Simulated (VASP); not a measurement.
# PtSe2: single point with LDA

The system is PtSe2.

```
CELL_PARAMETERS angstrom
1.84570 1.06562 5.76071
-1.84570 1.06562 5.76071
0.00000 -2.13123 5.76071
ATOMIC_POSITIONS crystal
Pt 0.00000 0.00000 0.00000
Se 0.25678 0.25678 0.25678
Se 0.74322 0.74322 0.74322
```

- Program: VASP 6.6.1
- Task: single point
- Functional: LDA
- Potentials or basis: VASP PAW LDA potentials, release 64 (Pt, Se)
- Cutoff: 500 eV
- k mesh: 4 × 4 × 4
- Occupations: gaussian, width 0.01 eV
- Spin: no spin polarisation

```yaml
Pressure: -2.7 GPa
Largest_force: 0.315 eV/Å
Band_gap_on_the_k_mesh: 0.30 eV (least direct gap 0.68 eV)
```

Forces in eV/Å, atoms in the order of the input:
```
Pt   0.000  0.000  0.000
Se   0.000  0.000  0.315
Se   0.000  0.000 -0.315
```

Stress tensor (GPa, compression positive):
```
-2.26  0.00  0.00
 0.00 -2.26  0.00
 0.00  0.00 -3.64
```

Levels at points of the mesh, in eV from the valence-band top:
| k point | band 7 | band 8 | band 9 | band 10 | band 11 | band 12 | band 13 | band 14 | band 15 | band 16 |
| --- | --- | --- | --- | --- | --- | --- | --- | --- | --- | --- |
| (0.00, 0.00, 0.00) | -3.52 | -2.12 | -0.50 | -0.50 | 0.00 | 2.27 | 2.27 | 4.10 | 4.54 | 7.55 |
| (0.50, 0.00, 0.00) | -2.93 | -2.92 | -2.55 | -2.46 | -2.29 | 1.29 | 1.81 | 4.97 | 5.52 | 7.95 |
| (0.50, 0.50, 0.00) | -3.06 | -2.93 | -2.61 | -2.54 | -1.75 | 2.36 | 2.37 | 3.21 | 5.09 | 7.73 |
| (0.50, 0.50, 0.50) | -3.52 | -2.35 | -1.61 | -0.69 | -0.69 | 2.46 | 2.46 | 5.01 | 6.07 | 8.04 |

Wall time 37 s on 1 thread of AMD EPYC 7R43 64-Core Processor (Zen 3) (shared host), peak memory 0.21 GiB.

Caveat: the k points lie up to 0.50 Å⁻¹ apart; spin-orbit coupling is left out, which moves the levels of the heavy elements. A k mesh can miss the band edges.
